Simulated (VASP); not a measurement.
# Zr (Im-3m) in VASP: a series of runs

Runs on Zr. Level: PBEsol. Tasks: single point.

All numbers are computed with VASP 6.6.1; they aren't measurements. Logs are shortened: lines on timing, memory, paths and dates and some standing lists are left out, and cuts for length are marked.

## Step 1: The cell of the first run

It takes space group Im-3m (No. 229, cubic). The conventional cell has a = 3.487 Å, b = 3.487 Å, c = 3.487 Å, α = 90.00°, β = 90.00°, γ = 90.00°. Zr (site symmetry m-3m) has 14 Zr at 3.02 to 3.49 Å within 4.0 Å.

This isn't the form of Zr at room conditions, which is hcp.

## Step 2: Single point, PBEsol (strained)

File INCAR:

```
SYSTEM = Zr
ALGO = Normal
EDIFF = 1E-6
ENCUT = 500
GGA = PS
GGA_COMPAT = .FALSE.
ISIF = 2
ISMEAR = 0
LASPH = .TRUE.
LCHARG = .TRUE.
LELF = .TRUE.
LREAL = .FALSE.
LVHAR = .TRUE.
LWAVE = .FALSE.
NBANDS = 12
NELM = 120
PREC = Accurate
SIGMA = 0.1
```

File KPOINTS:

```
k-points
0
G
  16 16 16
  0 0 0
```

File POSCAR:

```
Zr
1.0
   -1.7435368000      1.7435368000      1.7435368000
    1.7435368000     -1.7435368000      1.7435368000
    1.7435368000      1.7435368000     -1.7435368000
Zr
1
Direct
    0.0000000000      0.0000000000      0.0000000000
```

Potentials or basis: VASP PAW PBE potentials, release 64 (Zr_sv).

The run is started by

```
cat potpaw_PBE.64/Zr_sv/POTCAR > POTCAR
mpirun -np 1 vasp_std > vasp.out
```

OUTCAR:

```text
SYSTEM = Zr
   EDIFF = 1E-6
   ENCUT = 500
   GGA = PS
   ISIF = 2
   ISMEAR = 0
   LASPH = .TRUE.
   LREAL = .FALSE.
   NELM = 120
   PREC = Accurate

 ion  position               nearest neighbor table
   1  0.000  0.000  0.000-

  LATTYP: Found a body centered cubic cell.
 ALAT       =     3.4870736000

  Lattice vectors:

 A1 = (  -1.7435368000,   1.7435368000,   1.7435368000)
 A2 = (   1.7435368000,  -1.7435368000,   1.7435368000)
 A3 = (   1.7435368000,   1.7435368000,  -1.7435368000)

Analysis of symmetry for initial positions (statically):
=====================================================================
 Subroutine PRICEL returns:
 Original cell was already a primitive cell.

 Routine SETGRP: Setting up the symmetry group for a
 body centered cubic supercell.

 Subroutine GETGRP returns: Found 48 space group operations
 (whereof 48 operations were pure point group operations)
 out of a pool of 48 trial point group operations.

The static configuration has the point symmetry O_h .

Analysis of symmetry for dynamics (positions and initial velocities):
=====================================================================
 Subroutine PRICEL returns:
 Original cell was already a primitive cell.

 Routine SETGRP: Setting up the symmetry group for a
 body centered cubic supercell.

 Subroutine GETGRP returns: Found 48 space group operations
 (whereof 48 operations were pure point group operations)
 out of a pool of 48 trial point group operations.

The dynamic configuration has the point symmetry O_h .

 Subroutine INISYM returns: Found 48 space group operations
 (whereof 48 operations are pure point group operations),
 and found     1 'primitive' translations

----------------------------------------------------------------------------------------

                                     Primitive cell

  volume of cell :      21.2009

  direct lattice vectors                    reciprocal lattice vectors
    -1.743536800  1.743536800  1.743536800     0.000000000  0.286773414  0.286773414
     1.743536800 -1.743536800  1.743536800     0.286773414  0.000000000  0.286773414
     1.743536800  1.743536800 -1.743536800     0.286773414  0.286773414  0.000000000

  length of vectors
     3.019894322  3.019894322  3.019894322     0.405558851  0.405558851  0.405558851

  position of ions in fractional coordinates (direct lattice)
     0.000000000  0.000000000  0.000000000

  ion indices of the primitive-cell ions
   primitive index   ion index
                 1           1

----------------------------------------------------------------------------------------

 KPOINTS: k-points

Automatic generation of k-mesh.
 Grid dimensions read from file:
 generate k-points for:   16   16   16

 Generating k-lattice:

  Cartesian coordinates                     Fractional coordinates (reciprocal lattice)
     0.000000000  0.017923338  0.017923338     0.062500000  0.000000000  0.000000000
     0.017923338  0.000000000  0.017923338     0.000000000  0.062500000  0.000000000
     0.017923338  0.017923338  0.000000000     0.000000000  0.000000000  0.062500000

  Length of vectors
     0.025347428  0.025347428  0.025347428

  Shift w.r.t. Gamma in fractional coordinates (k-lattice)
     0.000000000  0.000000000  0.000000000

 Subroutine IBZKPT returns following result:
 ===========================================

 Found    145 irreducible k-points:

 Following reciprocal coordinates:
            Coordinates               Weight
  0.000000  0.000000  0.000000      1.000000
  0.062500  0.000000  0.000000     12.000000
  0.125000  0.000000  0.000000     12.000000
  0.187500  0.000000  0.000000     12.000000
  0.250000  0.000000  0.000000     12.000000
  0.312500  0.000000  0.000000     12.000000
[... 16 lines left out ...]
  0.187500  0.187500  0.000000     24.000000
  0.250000  0.187500  0.000000     48.000000
 [... further k-points ...]
   k-points           NKPTS =    145   k-points in BZ     NKDIM =    145   number of bands    NBANDS=     12
   number of dos      NEDOS =    301   number of ions     NIONS =      1
   total plane-waves  NPLWV =  13824
   dimension x,y,z NGX =    24 NGY =   24 NGZ =   24
   dimension x,y,z NGXF=    48 NGYF=   48 NGZF=   48
   ions per type =               1
   NGX,Y,Z   is equivalent  to a cutoff of  13.21, 13.21, 13.21 a.u.
   NGXF,Y,Z  is equivalent  to a cutoff of  26.42, 26.42, 26.42 a.u.
 SYSTEM =  Zr
   PREC   = accura    normal or accurate (medium, high low for compatibility)
   ISTART =      0    job   : 0-new  1-cont  2-samecut
   ICHARG =      2    charge: 1-file 2-atom 10-const
   ISPIN  =      1    spin polarized calculation?
   LNONCOLLINEAR =      F non collinear calculations
   LSORBIT =      F    spin-orbit coupling
   LASPH  =      T    aspherical Exc in radial PAW
   ENCUT  =  500.0 eV  36.75 Ry    6.06 a.u.   5.51  5.51  5.51*2*pi/ulx,y,z
   NELM   =    120;   NELMIN=  2; NELMDL= -5     # of ELM steps
   EDIFF  = 0.1E-05   stopping-criterion for ELM
   LREAL  =      F    real-space projection
   EDIFFG = 0.1E-04   stopping-criterion for IOM
   NSW    =      0    number of steps for IOM
   IBRION =     -1    ionic relax: 0-MD 1-quasi-New 2-CG
   NFREE  =      0    steps in history (QN), initial steepest desc. (CG)
   ISIF   =      2    stress and relaxation
   ISYM   =      2    0-nonsym 1-usesym 2-fastsym
   POTIM  = 0.5000    time-step for ionic-motion
   TEBEG  =    0.0;   TEEND  =   0.0 temperature during run
   PSTRESS=    0.0 pullay stress
   NELECT =      12.0000    total number of electrons
   NUPDOWN=      -1.0000    fix difference up-down
   EMIN   =  10.00;   EMAX   =-10.00  energy-range for DOS
   EFERMI =   0.00;   METHOD = LEGACY
   ISMEAR =     0;   SIGMA  =   0.10  broadening in eV -4-tet -1-fermi 0-gaus
   EFERMI_NEDOS =   21; number of points for ismear=-14 and -15
   IALGO  =     38    algorithm
   IMIX   =      4    mixing-type and parameters
     AMIX     =   0.40;   BMIX     =  1.00
     AMIX_MAG =   1.60;   BMIX_MAG =  1.00
  volume/ion in A,a.u.               =      21.20       143.07
  Fermi-wavevector in a.u.,A,eV,Ry     =   1.354204  2.559075 24.951300  1.833869
  Thomas-Fermi vector in A             =   2.481395
   LORBIT       =      0    0 simple, 1 ext, 2 COOP (PROOUT), +10 PAW based schemes
   GGA     = PS    functional components
   LHFCALC =     F    Hartree Fock is set to
   AEXX    =    0.0000 exact exchange contribution
   IVDW    =     0    specifies the selected vdW correction
   LEPSILON=     F    determine dielectric tensor
   LRPA    =     F    only Hartree local field effects (RPA)
 non-spin polarized calculation
 Gauss-broadening in eV      SIGMA  =   0.10
  energy-cutoff  :      500.00
  volume of cell :       21.20
 maximum number of plane-waves:       556
 NGX is ok and might be reduce to    24
   NGX = 11   NGY = 11   NGZ = 11

 number of electron      12.0000000 magnetization

 Free energy of the ion-electron system (eV)
  ---------------------------------------------------
  ext. energy  EPLUGINS =         0.00000000
  ---------------------------------------------------
  free energy    TOTEN  =        -9.01288450 eV

  energy without entropy =       -9.00445361  energy(sigma->0) =       -9.00866906

 E-fermi :   9.6317     XC(G=0): -11.6321

 val. band max:        9.6298726097   @ k =   0.1875   0.1875   0.0000
 cond. band min:       9.6341596453   @ k =   0.2500   0.1250   0.0625
 fundamental gap:      0.0042870356
 Fermi energy:         9.6316767220

 k-point     1 :       0.0000    0.0000    0.0000
  band No.  band energies     occupation
      1     -38.5710      2.00000
      2     -15.9467      2.00000
      3     -15.9467      2.00000
      4     -15.9467      2.00000
      5       4.1289      2.00000
      6      10.8052      0.00000
      7      10.8052      0.00000
      8      10.8052      0.00000
      9      13.5535      0.00000
     10      13.5535      0.00000
     11      22.3420      0.00000
     12      22.3420      0.00000

 k-point     2 :       0.0625    0.0000    0.0000
  band No.  band energies     occupation
      1     -38.5626      2.00000
      2     -16.0009      2.00000
      3     -15.9628      2.00000
      4     -15.9472      2.00000
      5       4.2783      2.00000
      6      10.7025      0.00000
      7      10.7723      0.00000
      8      10.9507      0.00000
      9      13.3861      0.00000
     10      13.5502      0.00000
     11      22.4806      0.00000
     12      22.6102      0.00000

 k-point     3 :       0.1250    0.0000    0.0000
  band No.  band energies     occupation
      1     -38.5388      2.00000
      2     -16.1531      2.00000
      3     -16.0085      2.00000
      4     -15.9486      2.00000
      5       4.7023      2.00000
      6      10.4270      0.00000
      7      10.6308      0.00000
      8      11.3811      0.00000
      9      13.0787      0.00000
     10      13.5528      0.00000
     11      22.8119      0.00000
     12      23.3796      0.00000
[... 286 lines left out ...]
 k-point    23 :       0.1875    0.1875    0.0000
  band No.  band energies     occupation
      1     -38.4073      2.00000
      2     -16.8435      2.00000
      3     -16.2600      2.00000
      4     -16.0430      2.00000
      5       6.9699      2.00000
      6       9.2466      2.00000
      7       9.6299      1.02036
      8      12.7654      0.00000
      9      14.2498      0.00000
     10      14.7046      0.00000
     11      22.4657      0.00000
     12      23.9685      0.00000

 k-point    24 :       0.2500    0.1875    0.0000
  band No.  band energies     occupation
      1     -38.3733      2.00000
      2     -16.9731      2.00000
      3     -16.3688      2.00000
      4     -16.0605      2.00000
      5       7.3875      2.00000
      6       9.0285      2.00000
      7       9.7015      0.32354
      8      12.9916      0.00000
      9      14.3517      0.00000
     10      15.9237      0.00000
     11      21.6153      0.00000
     12      23.3226      0.00000

 [... further k-points ...]

------------------------ aborting loop because EDIFF is reached ----------------------------------------

  FORCE on cell =-STRESS in cart. coord.  units (eV):
  Direction    XX          YY          ZZ          XY          YZ          ZX
  --------------------------------------------------------------------------------------
  -------------------------------------------------------------------------------------
  Total        0.3858516      0.3858516      0.3858516      0.0000000     -0.0000000      0.0000000
  in kB       29.1593269     29.1593269     29.1593269      0.0000000     -0.0000000      0.0000000
  external PRESSURE =      29.1593269 kB  Pullay stress =       0.0000000 kB

 VOLUME and BASIS-vectors are now :
 -----------------------------------------------------------------------------
  energy-cutoff  :      500.00
  volume of cell :       21.20
      direct lattice vectors                 reciprocal lattice vectors
    -1.743536800  1.743536800  1.743536800     0.000000000  0.286773414  0.286773414
     1.743536800 -1.743536800  1.743536800     0.286773414  0.000000000  0.286773414
     1.743536800  1.743536800 -1.743536800     0.286773414  0.286773414  0.000000000

 POSITION                                       TOTAL-FORCE (eV/Angst)
 -----------------------------------------------------------------------------------
      0.00000      0.00000      0.00000         0.000000     -0.000000     -0.000000
 -----------------------------------------------------------------------------------
    total drift:                                0.000000      0.000000     -0.000000

  FREE ENERGIE OF THE ION-ELECTRON SYSTEM (eV)
  ---------------------------------------------------
  free  energy   TOTEN  =        -9.0128845022 eV

  energy  without entropy=       -9.0044536150  energy(sigma->0) =       -9.00866906
```

Run time: 45 s. Hardware: 1 thread of Intel Xeon 8259CL, shared host; peak memory 0.16 GiB.

What came out:

- Free energy: -9.0129 eV
- Pressure: 2.9 GPa
- Band gap on the k mesh: zero (bands 6 and 7 overlap by 1.95 eV)

Caveat: the cell differs from its parent crystal (strained); the PAW data sets were made with another functional, which shifts forces and pressure a little.

## Step 3: Single point, PBEsol (strained)

File INCAR:

```
SYSTEM = Zr
  PREC = Accurate
  ENCUT = 500
  EDIFF = 1E-6
  ISMEAR = 0
  SIGMA = 0.1
  LREAL = .FALSE.
  LASPH = .TRUE.
  NELM = 120
  ALGO = Normal
  ISIF = 2
  LWAVE = .FALSE.
  LCHARG = .FALSE.
  GGA = PS
  NBANDS = 12
  GGA_COMPAT = .FALSE.
```

File KPOINTS:

```
regular mesh
0
G
  16 16 16
  0 0 0
```

File POSCAR:

```
Zr
1.0
   -1.8180907000      1.8180907000      1.8180907000
    1.8180907000     -1.8180907000      1.8180907000
    1.8180907000      1.8180907000     -1.8180907000
Zr
1
Direct
    0.0000000000      0.0000000000      0.0000000000
```

Potentials or basis: VASP PAW PBE potentials, release 64 (Zr_sv).

The run is started by

```
cat potpaw_PBE.64/Zr_sv/POTCAR > POTCAR
mpirun -np 1 vasp_std > vasp.out
```

It took 39 s on 1 thread of Intel Xeon 8259CL, shared host; peak memory 0.16 GiB.

Results (log left out):

```yaml
Free_energy: -8.9639 eV
Pressure: -7.7 GPa
Band_gap_on_the_k_mesh: zero (bands 6 and 7 overlap by 1.79 eV)
```

Levels at points of the mesh, in eV from the Fermi level:
```tsv
k point	band 2	band 3	band 4	band 5	band 6	band 7	band 8	band 9	band 10	band 11
(0.00, 0.00, 0.00)	-26.04	-26.04	-26.04	-5.33	1.10	1.10	1.10	3.50	3.50	12.29
(0.50, 0.00, 0.00)	-26.92	-26.32	-26.04	-2.70	-0.62	1.48	3.46	4.12	6.09	9.84
(0.50, 0.50, 0.50)	-26.65	-26.65	-26.65	-2.40	-2.40	5.45	5.45	5.45	7.14	7.14
```

Caveat: the cell differs from its parent crystal (strained); the cell stands under tension; the PAW data sets were made with another functional, which shifts forces and pressure a little.
